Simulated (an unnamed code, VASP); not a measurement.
**AlAs: VASP beside the unnamed code**

```
Al As
1.0
     0.00000    2.88591    2.88591
     2.88591    0.00000    2.88591
     2.88591    2.88591    0.00000
Al As
1 1
Direct
  0.00000 0.00000 0.00000
  0.75000 0.75000 0.75000
```

Change from the starting cell: volume scaled by 1.06, PAW files.

Alike in both runs: task electric field gradients; functional PBE; k mesh 10 × 10 × 10; occupations fermi-dirac, width 0.05 eV; no spin polarisation.

|  | VASP | unnamed code |
| --- | --- | --- |
| version | VASP 6.6.1 | unnamed code |
| potentials or method | VASP PAW PBE potentials, release 64 (Al, As) | PAW with the unnamed code's default frozen-core files, scalar-relativistic |
| plane-wave cutoff (eV) | 400 | 420 |
| valence electrons in the cell | 8 | 18 |

The unnamed code gave:

* pressure (GPa): -1.4

Task: What did VASP give for the same quantities?

Result: Pressure (GPa): -1.3.

The functional is the same, so the differences come from potentials, cutoffs and numerics. VASP's potentials hold 8 valence electrons a cell and the unnamed code's 18, so a difference there can come from the potentials and not from the codes.
